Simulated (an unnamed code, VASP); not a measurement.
Sc3W: VASP beside the unnamed code

```
CELL_PARAMETERS angstrom
0.00000 3.44286 3.44286
3.44286 0.00000 3.44286
3.44286 3.44286 0.00000
ATOMIC_POSITIONS crystal
Sc 0.50000 0.50000 0.50000
Sc 0.25000 0.25000 0.25000
Sc 0.75000 0.75000 0.75000
W 0.00000 0.00000 0.00000
```

Alike in both runs: functional PBE; k mesh 12 × 12 × 12; occupations gaussian, width 0.1 eV; no spin polarisation.

The unnamed code relaxed the structure, and its values are those at the end. VASP's run is a single point on that final structure, the one shown.

|  | VASP | unnamed code |
| --- | --- | --- |
| version | VASP 6.6.1 | unnamed code |
| potentials or method | VASP PAW PBE potentials, release 64 (Sc_sv, W_sv), cutoff 500 eV | scalar-relativistic, plane waves, PAW |
| valence electrons in the cell | 47 | 47 |

VASP gave:

- gap on the k mesh at the Fermi level (eV): none
- pressure (GPa): 0.1

Q: What did the unnamed code give for the same quantities?

A: gap on the k mesh at the Fermi level (eV): none; pressure (GPa): 0.0.

A gap of «none» marks a metal or a gap that the smearing closes.

Neither program's run includes spin-orbit coupling.

Time and hardware:

- unnamed code: 25 s of wall time on 1 thread of an Intel Xeon 6975P-C (Granite Rapids), started by `dft run input.yaml --threads 1 --pin off --max-ram 2560MiB --backend cpu --events-out ev --progress --plain --runs-dir out`.

Each run was timed once on a shared host, so it is rough. The unnamed code's time covers its whole relaxation, of 5 steps. The unnamed code was a development build.
